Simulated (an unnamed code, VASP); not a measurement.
## As: VASP beside the unnamed code

```
CELL_PARAMETERS angstrom
3.57134 0.00000 0.00000
-1.78567 3.09287 0.00000
0.00000 0.00000 20.29528
ATOMIC_POSITIONS crystal
As 0.33333 0.66667 0.29059
As 0.66667 0.33333 0.22173
As 0.83333 0.33333 0.50333
As 0.50000 0.66667 0.43447
```

Alike in both runs: task single point; functional PBE; dispersion D3(BJ); k mesh 9 × 9 × 1; occupations gaussian, width 0.05 eV; no spin polarisation.

```csv
,VASP,unnamed code
version,VASP 6.6.1,unnamed code
potentials or method,"VASP PAW PBE potentials, release 64 (As_d)","scalar-relativistic, plane waves, PAW"
plane-wave cutoff (eV),400,420
valence electrons in the cell,60,60
```

```csv
,VASP,unnamed code,unnamed code less VASP
gap on the k mesh at the Fermi level (eV),0.30,0.31,+0.008
least direct gap on the mesh (eV),0.88,0.89,+0.010
rms of the force components (eV/Å),0.271,0.279,+0.0073
```

Atom by atom the forces differ by 0.014 eV/Å (rms over components).

Cost of the runs:

|  | VASP | unnamed code |
| --- | --- | --- |
| wall time | not given | 16 s |
| run on | 1 core | 1 thread |
| processor | Intel Xeon Platinum 8488C (Sapphire Rapids) | Intel Xeon 6975P-C (Granite Rapids) |
| launch command | `mpirun -np 1 vasp_std > vasp.out` | `dft run input.yaml --threads 1 --pin off --max-ram 3072MiB --backend cpu --events-out ev --progress --plain --runs-dir out` |

Each run was timed once on a host shared with other jobs, which can slow it. A run may also have computed things that aren't shown. The unnamed code was a development build. These times show the scale of the cost.
